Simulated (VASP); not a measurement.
Set up this calculation in VASP 6.6.1, as the native input.

| Property | Result |
| --- | --- |
| Task | density of states |
| Functional | PBE |
| Potentials or basis | VASP PAW PBE potentials, release 64 (Pt) |
| Cutoff | 520 eV |
| k mesh | 15 × 15 × 15 |
| Occupations | fermi-dirac, width 0.05 eV |
| Spin | no spin polarisation |
| Dipole correction | no |
| k mesh for the DOS | 23 × 23 × 23 |
| Occupations for the DOS | tetrahedron |
| Further INCAR settings | ALGO = Normal; EDIFF = 1e-07; NBANDS = 11 |

Pt:

```
Pt
1.0
    -1.58133    1.58133    1.58133
     1.58133   -1.58133    1.58133
     1.58133    1.58133   -1.58133
Pt
1
Direct
  0.00000 0.00000 0.00000
```

One way to write it, as run:

POSCAR

```
Pt
1.0
   -1.5813260703      1.5813260703      1.5813260703
    1.5813260703     -1.5813260703      1.5813260703
    1.5813260703      1.5813260703     -1.5813260703
Pt
1
Direct
    0.0000000000      0.0000000000      0.0000000000
```

INCAR.step1

```
PREC     = Accurate       # precision mode
ENCUT    = 520            # plane-wave cutoff, eV
EDIFF    = 1E-7           # SCF threshold, eV
ISMEAR   = -1             # smearing method
SIGMA    = 0.05           # smearing width, eV
LREAL    = F              # projectors in reciprocal space
LASPH    = T              # aspherical terms in the spheres
NELM     = 100            # most SCF steps
ALGO     = Normal         # electronic algorithm
ISIF     = 2              # what is computed and relaxed
LWAVE    = F              # write WAVECAR
LCHARG   = T              # write CHGCAR
LMAXMIX  = 4              # l up to which the mixer works
GGA      = PE             # functional
NBANDS   = 11             # bands
```

KPOINTS.step1

```
regular mesh
0
Gamma
  15 15 15
```

INCAR.step2

```
PREC     = Accurate       # precision mode
ENCUT    = 520            # plane-wave cutoff, eV
EDIFF    = 1E-7           # SCF threshold, eV
ISMEAR   = -5             # smearing method
SIGMA    = 0.05           # smearing width, eV
LREAL    = F              # projectors in reciprocal space
LASPH    = T              # aspherical terms in the spheres
NELM     = 100            # most SCF steps
ALGO     = Normal         # electronic algorithm
ISIF     = 2              # what is computed and relaxed
LWAVE    = F              # write WAVECAR
LCHARG   = F              # write CHGCAR
LMAXMIX  = 4              # l up to which the mixer works
GGA      = PE             # functional
LORBIT   = 11             # projections on sites
NBANDS   = 11             # bands
NEDOS    = 1001           # points of the DOS
ICHARG   = 11             # starting density
```

KPOINTS.step2

```
regular mesh
0
Gamma
  23 23 23
```

Potentials or basis: VASP PAW PBE potentials, release 64 (Pt).

Run with:

```bash
$ cat potpaw_PBE.64/Pt/POTCAR > POTCAR
$ cp INCAR.step1 INCAR
$ cp KPOINTS.step1 KPOINTS
$ mpirun -np 1 vasp_std > vasp.out
$ cp INCAR.step2 INCAR
$ cp KPOINTS.step2 KPOINTS
$ mpirun -np 1 vasp_std > vasp.out
```

Results of the run:

The valence electrons inside the program's atomic spheres are Pt 9.20.

Caveat: spin-orbit coupling is left out, which moves the levels of the heavy elements.

Wall time 75 s on 1 thread of Intel(R) Xeon(R) Platinum 8375C CPU @ 2.90GHz (Ice Lake), with other jobs on the host, peak memory 0.2 GiB.
